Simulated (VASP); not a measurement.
Runs of VASP 6.6.1 on CoS. It takes space group Pm-3m (No. 221, cubic). The conventional cell has a = 3.110 Å, b = 3.110 Å, c = 3.110 Å, α = 90.00°, β = 90.00°, γ = 90.00°. Co (site symmetry m-3m) has 8 S at 2.69 Å and 6 Co at 3.11 Å within 3.6 Å. S (site symmetry m-3m) has 8 Co at 2.69 Å and 6 S at 3.11 Å within 3.6 Å. 

| spin | fixed moment (μB) | pressure (GPa) | moment (μB) |
| --- | --- | --- | --- |
| collinear, zero start | 0.0 | -31.0 | 0.00 |
| collinear, ferromagnetic start | 1.5 | -25.8 | 1.50 |
| collinear, ferromagnetic start | 2.7 | (a) | 2.70 |
| collinear, ferromagnetic start | - | -9.2 | 2.77 |
| collinear, ferromagnetic start | 3.0 | (b) | 3.00 |

Alike in all rows: task single point; level LDA+U; potentials or basis VASP PAW LDA potentials, release 64 (Co, S); Co d U = 5.0 eV, J = 0.5 eV; cell as given; k mesh 6 × 6 × 6; cutoff (eV) 600; smearing gaussian 0.05 eV.

Fill in the values left out.

(a) -9.6; (b) -7.3.

Caveats: the cell stands under tension; a cell with one magnetic atom can't hold antiferromagnetic order, which such compounds often take (at least some runs); the total moment is fixed, so each spin has its own Fermi level and the state may be an excited one (at least some runs); the total moment is fixed, so each spin has its own Fermi level (at least some runs).

Timing: 5 timed runs behind this (LDA+U single point; inputs of 2 atoms) took 14 to 64 s of wall time each (median 32 s), on one MPI rank of Intel Xeon (Emerald Rapids) or Intel Xeon 8481C. Launch command: `mpirun -np 1 vasp_std > vasp.out`. The hosts were shared, so the times are rough.
